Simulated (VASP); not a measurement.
# Be2Se3 (P6_3/mmc) in VASP: single point with PBE

Aim: the single point of Be2Se3 with PBE.

Everything below comes from runs of VASP 6.6.1. Logs are shortened: lines on timing, memory, paths and dates and some standing lists are left out, and cuts for length are marked.

**1. The cell of the first run**

The structure is hexagonal, space group P6_3/mmc (No. 194). The conventional cell has a = 3.616 Å, b = 3.616 Å, c = 15.493 Å, α = 90.00°, β = 90.00°, γ = 120.00°. Be (site symmetry 3m) has 6 Se at 2.30 to 2.64 Å within 3.0 Å. Se (site symmetry 3m) has 3 Be at 2.30 Å and 1 Se at 2.58 Å within 3.0 Å. Se (site symmetry -3m) has 6 Be at 2.64 Å and 12 Se at 3.32 to 3.62 Å within 3.7 Å.

The cell was generated, and may not be a known phase.

**2. Single point, PBE**

Input file INCAR:

```
SYSTEM = Be2Se3
PREC = Accurate ; ENCUT = 600
EDIFF = 1E-6 ; ISMEAR = 0
SIGMA = 0.2 ; LREAL = .False.
LASPH = .True. ; NELM = 120
ALGO = Normal ; ISIF = 2
LWAVE = .False. ; LCHARG = .True.
GGA = PE ; LELF = .True.
LVHAR = .True. ; NBANDS = 33
GGA_COMPAT = .False.
```

Input file KPOINTS:

```
regular mesh
0
Gamma
  5 5 1
  0 0 0
```

Input file POSCAR:

```
Be2Se3
1.0
    3.6156055068      0.0000000030      0.0000000000
   -1.8078027560      3.1312062174      0.0000000000
    0.0000000000      0.0000000000     15.4931794410
Be Se
4 6
Direct
    0.6666666667      0.3333333333      0.8956689732
    0.3333333333      0.6666666667      0.3956689732
    0.6666666667      0.3333333333      0.6043310268
    0.3333333333      0.6666666667      0.1043310268
    0.3333333333      0.6666666667      0.8334048968
    0.6666666667      0.3333333333      0.3334048968
    0.6666666667      0.3333333333      0.1665951032
    0.3333333333      0.6666666667      0.6665951032
    0.0000000000      0.0000000000      0.0000000000
    0.0000000000      0.0000000000      0.5000000000
```

Potentials or basis: VASP PAW PBE potentials, release 64 (Be, Se).

The run is started by

```sh
$ cat potpaw_PBE.64/Be/POTCAR potpaw_PBE.64/Se/POTCAR > POTCAR
$ mpirun -np 1 vasp_std > vasp.out
```

OUTCAR:

```text
SYSTEM = Be2Se3
   PREC = Accurate
   ENCUT = 600
   EDIFF = 1E-6
   ISMEAR = 0
   LREAL = .False.
   LASPH = .True.
   NELM = 120
   ISIF = 2
   GGA = PE

 ion  position               nearest neighbor table
   1  0.667  0.333  0.896-   5 2.30   5 2.30   5 2.30
   2  0.333  0.667  0.396-   6 2.30   6 2.30   6 2.30
   3  0.667  0.333  0.604-   8 2.30   8 2.30   8 2.30
   4  0.333  0.667  0.104-   7 2.30   7 2.30   7 2.30
   5  0.333  0.667  0.833-   1 2.30   1 2.30   1 2.30   8 2.58
   6  0.667  0.333  0.333-   2 2.30   2 2.30   2 2.30   7 2.58
   7  0.667  0.333  0.167-   4 2.30   4 2.30   4 2.30   6 2.58
   8  0.333  0.667  0.667-   3 2.30   3 2.30   3 2.30   5 2.58
   9  0.000  0.000  0.000-
  10  0.000  0.000  0.500-

  LATTYP: Found a hexagonal cell.
 ALAT       =     3.6156055068
 C/A-ratio  =     4.2850856964

  Lattice vectors:

 A1 = (   3.6156055068,   0.0000000030,   0.0000000000)
 A2 = (  -1.8078027560,   3.1312062174,   0.0000000000)
 A3 = (   0.0000000000,   0.0000000000,  15.4931794410)

Analysis of symmetry for initial positions (statically):
=====================================================================
 Subroutine PRICEL returns:
 Original cell was already a primitive cell.

 Routine SETGRP: Setting up the symmetry group for a
 hexagonal supercell.

 Subroutine GETGRP returns: Found 24 space group operations
 (whereof 12 operations were pure point group operations)
 out of a pool of 24 trial point group operations.

The static configuration has the point symmetry D_3d.
 The point group associated with its full space group is D_6h.

Analysis of symmetry for dynamics (positions and initial velocities):
=====================================================================
 Subroutine PRICEL returns:
 Original cell was already a primitive cell.

 Routine SETGRP: Setting up the symmetry group for a
 hexagonal supercell.

 Subroutine GETGRP returns: Found 24 space group operations
 (whereof 12 operations were pure point group operations)
 out of a pool of 24 trial point group operations.

The dynamic configuration has the point symmetry D_3d.
 The point group associated with its full space group is D_6h.

 Subroutine INISYM returns: Found 24 space group operations
 (whereof 12 operations are pure point group operations),
 and found     1 'primitive' translations

----------------------------------------------------------------------------------------

                                     Primitive cell

  volume of cell :     175.4015

  direct lattice vectors                    reciprocal lattice vectors
     3.615605507  0.000000003  0.000000000     0.276578846  0.159682872  0.000000000
    -1.807802756  3.131206217  0.000000000    -0.000000000  0.319365743  0.000000000
     0.000000000  0.000000000 15.493179441     0.000000000  0.000000000  0.064544531

  length of vectors
     3.615605507  3.615605507 15.493179441     0.319365743  0.319365743  0.064544531

  position of ions in fractional coordinates (direct lattice)
     0.666666667  0.333333333  0.895668973
     0.333333333  0.666666667  0.395668973
     0.666666667  0.333333333  0.604331027
     0.333333333  0.666666667  0.104331027
     0.333333333  0.666666667  0.833404897
     0.666666667  0.333333333  0.333404897
     0.666666667  0.333333333  0.166595103
     0.333333333  0.666666667  0.666595103
     0.000000000  0.000000000  0.000000000
     0.000000000  0.000000000  0.500000000

  ion indices of the primitive-cell ions
   primitive index   ion index
                 1           1
                 2           2
                 3           3
                 4           4
                 5           5
                 6           6
                 7           7
                 8           8
                 9           9
                10          10

----------------------------------------------------------------------------------------

 KPOINTS: regular mesh

Automatic generation of k-mesh.
 Grid dimensions read from file:
 generate k-points for:    5    5    1

 Generating k-lattice:

  Cartesian coordinates                     Fractional coordinates (reciprocal lattice)
     0.055315769  0.031936574  0.000000000     0.200000000  0.000000000  0.000000000
    -0.000000000  0.063873149  0.000000000     0.000000000  0.200000000  0.000000000
     0.000000000  0.000000000  0.064544531     0.000000000  0.000000000  1.000000000

  Length of vectors
     0.063873149  0.063873149  0.064544531

  Shift w.r.t. Gamma in fractional coordinates (k-lattice)
     0.000000000  0.000000000  0.000000000

 Subroutine IBZKPT returns following result:
 ===========================================

 Found      5 irreducible k-points:

 Following reciprocal coordinates:
            Coordinates               Weight
  0.000000  0.000000  0.000000      1.000000
  0.200000  0.000000  0.000000      6.000000
  0.400000 -0.000000  0.000000      6.000000
  0.200000  0.200000  0.000000      6.000000
  0.400000  0.200000  0.000000      6.000000
   k-points           NKPTS =      5   k-points in BZ     NKDIM =      5   number of bands    NBANDS=     33
   number of dos      NEDOS =    301   number of ions     NIONS =     10
   total plane-waves  NPLWV = 113400
   dimension x,y,z NGX =    30 NGY =   30 NGZ =  126
   dimension x,y,z NGXF=    60 NGYF=   60 NGZF=  252
   ions per type =               4   6
   NGX,Y,Z   is equivalent  to a cutoff of  13.79, 13.79, 13.52 a.u.
   NGXF,Y,Z  is equivalent  to a cutoff of  27.59, 27.59, 27.04 a.u.
 SYSTEM =  Be2Se3
   PREC   = accura    normal or accurate (medium, high low for compatibility)
   ISTART =      0    job   : 0-new  1-cont  2-samecut
   ICHARG =      2    charge: 1-file 2-atom 10-const
   ISPIN  =      1    spin polarized calculation?
   LNONCOLLINEAR =      F non collinear calculations
   LSORBIT =      F    spin-orbit coupling
   LASPH  =      T    aspherical Exc in radial PAW
   ENCUT  =  600.0 eV  44.10 Ry    6.64 a.u.   7.22  7.22 30.94*2*pi/ulx,y,z
   NELM   =    120;   NELMIN=  2; NELMDL= -5     # of ELM steps
   EDIFF  = 0.1E-05   stopping-criterion for ELM
   LREAL  =      F    real-space projection
   EDIFFG = 0.1E-04   stopping-criterion for IOM
   NSW    =      0    number of steps for IOM
   IBRION =     -1    ionic relax: 0-MD 1-quasi-New 2-CG
   NFREE  =      0    steps in history (QN), initial steepest desc. (CG)
   ISIF   =      2    stress and relaxation
   ISYM   =      2    0-nonsym 1-usesym 2-fastsym
   POTIM  = 0.5000    time-step for ionic-motion
   TEBEG  =    0.0;   TEEND  =   0.0 temperature during run
   PSTRESS=    0.0 pullay stress
   NELECT =      44.0000    total number of electrons
   NUPDOWN=      -1.0000    fix difference up-down
   EMIN   =  10.00;   EMAX   =-10.00  energy-range for DOS
   EFERMI =   0.00;   METHOD = LEGACY
   ISMEAR =     0;   SIGMA  =   0.20  broadening in eV -4-tet -1-fermi 0-gaus
   EFERMI_NEDOS =   21; number of points for ismear=-14 and -15
   IALGO  =     38    algorithm
   IMIX   =      4    mixing-type and parameters
     AMIX     =   0.40;   BMIX     =  1.00
     AMIX_MAG =   1.60;   BMIX_MAG =  1.00
  volume/ion in A,a.u.               =      17.54       118.37
  Fermi-wavevector in a.u.,A,eV,Ry     =   1.032479  1.951103 14.503991  1.066013
  Thomas-Fermi vector in A             =   2.166679
   LORBIT       =      0    0 simple, 1 ext, 2 COOP (PROOUT), +10 PAW based schemes
   GGA     = PE    functional components
   LHFCALC =     F    Hartree Fock is set to
   AEXX    =    0.0000 exact exchange contribution
   IVDW    =     0    specifies the selected vdW correction
   LEPSILON=     F    determine dielectric tensor
   LRPA    =     F    only Hartree local field effects (RPA)
 non-spin polarized calculation
 Gauss-broadening in eV      SIGMA  =   0.20
  energy-cutoff  :      600.00
  volume of cell :      175.40
 maximum number of plane-waves:      5899
 NGX is ok and might be reduce to    30

 number of electron      44.0000004 magnetization

 Free energy of the ion-electron system (eV)
  ---------------------------------------------------
  ext. energy  EPLUGINS =         0.00000000
  ---------------------------------------------------
  free energy    TOTEN  =       -38.43891044 eV

  energy without entropy =      -38.33849930  energy(sigma->0) =      -38.38870487

 E-fermi :   4.5497     XC(G=0):  -9.7997

 val. band max:        4.4755606017   @ k =   0.4000  -0.0000   0.0000
 cond. band min:       4.5505774158   @ k =   0.4000  -0.0000   0.0000
 fundamental gap:      0.0750168140
 Fermi energy:         4.5496924422

 k-point     1 :       0.0000    0.0000    0.0000
  band No.  band energies     occupation
      1     -10.5611      2.00000
      2     -10.2705      2.00000
      3      -9.8122      2.00000
      4      -8.8933      2.00000
      5      -8.5095      2.00000
      6      -7.6616      2.00000
[... 25 lines left out ...]
     32       8.9479      0.00000
     33       9.2705      0.00000

 k-point     2 :       0.2000    0.0000    0.0000
  band No.  band energies     occupation
      1     -10.2251      2.00000
      2      -9.9790      2.00000
      3      -9.4280      2.00000
      4      -8.5834      2.00000
      5      -8.2533      2.00000
      6      -7.4741      2.00000
[... 25 lines left out ...]
     32      10.1032      0.00000
     33      10.3471      0.00000

 k-point     3 :       0.4000   -0.0000    0.0000
  band No.  band energies     occupation
      1      -9.5101      2.00000
      2      -9.4115      2.00000
      3      -8.5032      2.00000
      4      -7.9724      2.00000
      5      -7.8303      2.00000
      6      -7.3303      2.00000
[... 25 lines left out ...]
     32       9.9244      0.00000
     33      10.3183      0.00000

 k-point     4 :       0.2000    0.2000    0.0000
  band No.  band energies     occupation
      1      -9.6806      2.00000
      2      -9.5329      2.00000
      3      -8.7512      2.00000
      4      -8.1002      2.00000
      5      -7.9043      2.00000
      6      -7.3080      2.00000
[... 25 lines left out ...]
     32      10.6175      0.00000
     33      10.7152      0.00000

 k-point     5 :       0.4000    0.2000    0.0000
  band No.  band energies     occupation
      1      -9.2284      2.00000
      2      -9.2179      2.00000
      3      -7.9975      2.00000
      4      -7.7672      2.00000
      5      -7.7070      2.00000
      6      -7.4525      2.00000
[... 25 lines left out ...]
     32      10.9673      0.00000
     33      11.0157      0.00000

------------------------ aborting loop because EDIFF is reached ----------------------------------------

  FORCE on cell =-STRESS in cart. coord.  units (eV):
  Direction    XX          YY          ZZ          XY          YZ          ZX
  --------------------------------------------------------------------------------------
  -------------------------------------------------------------------------------------
  Total        0.1400704      0.1400704     -0.1041758     -0.0000000      0.0000000      0.0000000
  in kB        1.2794509      1.2794509     -0.9515778     -0.0000000      0.0000000      0.0000000
  external PRESSURE =       0.5357746 kB  Pullay stress =       0.0000000 kB

 VOLUME and BASIS-vectors are now :
 -----------------------------------------------------------------------------
  energy-cutoff  :      600.00
  volume of cell :      175.40
      direct lattice vectors                 reciprocal lattice vectors
     3.615605507  0.000000003  0.000000000     0.276578846  0.159682872  0.000000000
    -1.807802756  3.131206217  0.000000000    -0.000000000  0.319365743  0.000000000
     0.000000000  0.000000000 15.493179441     0.000000000  0.000000000  0.064544531

 POSITION                                       TOTAL-FORCE (eV/Angst)
 -----------------------------------------------------------------------------------
      1.80780      1.04374     13.87676        -0.000000     -0.000000      0.011866
     -0.00000      2.08747      6.13017         0.000000     -0.000000      0.011866
      1.80780      1.04374      9.36301         0.000000     -0.000000     -0.011866
     -0.00000      2.08747      1.61642        -0.000000      0.000000     -0.011866
     -0.00000      2.08747     12.91209         0.000000      0.000000     -0.015444
      1.80780      1.04374      5.16550         0.000000     -0.000000     -0.015444
      1.80780      1.04374      2.58109         0.000000     -0.000000      0.015444
     -0.00000      2.08747     10.32768        -0.000000      0.000000      0.015444
      0.00000      0.00000      0.00000         0.000000     -0.000000     -0.000000
      0.00000      0.00000      7.74659        -0.000000     -0.000000     -0.000000
 -----------------------------------------------------------------------------------
    total drift:                               -0.000000      0.000000      0.000000

  FREE ENERGIE OF THE ION-ELECTRON SYSTEM (eV)
  ---------------------------------------------------
  free  energy   TOTEN  =       -38.4389104438 eV

  energy  without entropy=      -38.3384992976  energy(sigma->0) =      -38.38870487
```

Wall time 71 s (1 thread of Intel Xeon (Emerald Rapids), shared host); peak memory 0.32 GiB.

What came out:

| Item | Value |
| --- | --- |
| Free energy | -38.4389 eV |
| Pressure | 0.1 GPa |
| Largest force | 0.015 eV/Å |
| Band gap on the k mesh | zero (bands 22 and 23 overlap by 0.46 eV) |

Forces in eV/Å, atoms in the order of the input:
```
Be   0.000  0.000  0.012
Be   0.000  0.000  0.012
Be   0.000  0.000 -0.012
Be   0.000  0.000 -0.012
Se   0.000  0.000 -0.015
Se   0.000  0.000 -0.015
Se   0.000  0.000  0.015
Se   0.000  0.000  0.015
Se   0.000  0.000  0.000
Se   0.000  0.000  0.000
```

Caveat: the k points lie up to 0.41 Å⁻¹ apart; semilocal functionals underestimate gaps, and a narrow one can read as zero.

The gap in the log of VASP goes by the Fermi energy; the results here count the filled bands.